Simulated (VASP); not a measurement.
Input of a VASP 6.6.1 run:

The input INCAR:

```
  PREC = Accurate
  ENCUT = 560
  EDIFF = 1E-7
  ISMEAR = 0
  SIGMA = 0.1
  LREAL = F
  LASPH = T
  NELM = 120
  ALGO = Normal
  ISIF = 3
  LWAVE = F
  LCHARG = F
  GGA = PE
  IBRION = 2
  NSW = 90
  EDIFFG = -0.04
  GGA_COMPAT = F
  NELMIN = 4
```

The input KPOINTS:

```
Automatic mesh
0
Gamma
  3 3 4
```

POSCAR

```
Ga2BSb3
1.0
    5.8306751900      0.0000000000      0.0000000000
   -2.9153375900      5.0495128300      0.0000000000
    0.0000000000      0.0000000000      4.8048741600
Ga B Sb
2 1 3
Direct
    0.3333333300      0.6666666700      0.8517562800
    0.6666666700      0.3333333300      0.1482437200
    0.0000000000      0.0000000000      0.5000000000
    0.5000000000      0.0000000000      0.5000000000
    0.0000000000      0.5000000000      0.5000000000
    0.5000000000      0.5000000000      0.5000000000
```

Potentials or basis: VASP PAW PBE potentials, release 64 (Ga_d, B, Sb_d_GW).

Run with:

```bash
$ cat potpaw_PBE.64/Ga_d/POTCAR potpaw_PBE.64/B/POTCAR potpaw_PBE.64/Sb_d_GW/POTCAR > POTCAR
$ mpirun -np 1 vasp_std > vasp.out
```

Question: What does it give for the relaxed volume?

Answer: 29.98 Å³/atom.

Question: Estimate the relaxed cell.

Answer: a = 5.928 Å, b = 5.928 Å, c = 5.910 Å, α = 90.00°, β = 90.00°, γ = 120.00°.

Question: Estimate the band gap on the k mesh.

Answer: Zero (bands 37 and 38 overlap by 0.53 eV).

Question: Estimate the space group after relaxing (to 0.1 Å).

Answer: P-3m1 (No. 164).

Final structure:
```
CELL_PARAMETERS angstrom
5.92767 0.00000 0.00000
-2.96384 5.13351 0.00000
0.00000 0.00000 5.91043
ATOMIC_POSITIONS crystal
Ga 0.33333 0.66667 0.95089
Ga 0.66667 0.33333 0.04911
B 0.00000 0.00000 0.50000
Sb 0.50000 0.00000 0.50000
Sb 0.00000 0.50000 0.50000
Sb 0.50000 0.50000 0.50000
```

Caveat: the k points lie up to 0.41 Å⁻¹ apart in the final cell, too coarse for converged energies and pressures of a metal; the volume moved by over 15 % at a fixed basis, so the end points are rough; semilocal functionals underestimate gaps, and a narrow one can read as zero; spin-orbit coupling is left out, which moves the levels of the heavy elements.

Timing: the PBE cell relaxation behind this (6 atoms in its input) took 19 min of wall time on one MPI rank of Intel Xeon Platinum 8259CL (Skylake/Cascade Lake). The host was shared, so the time is rough.
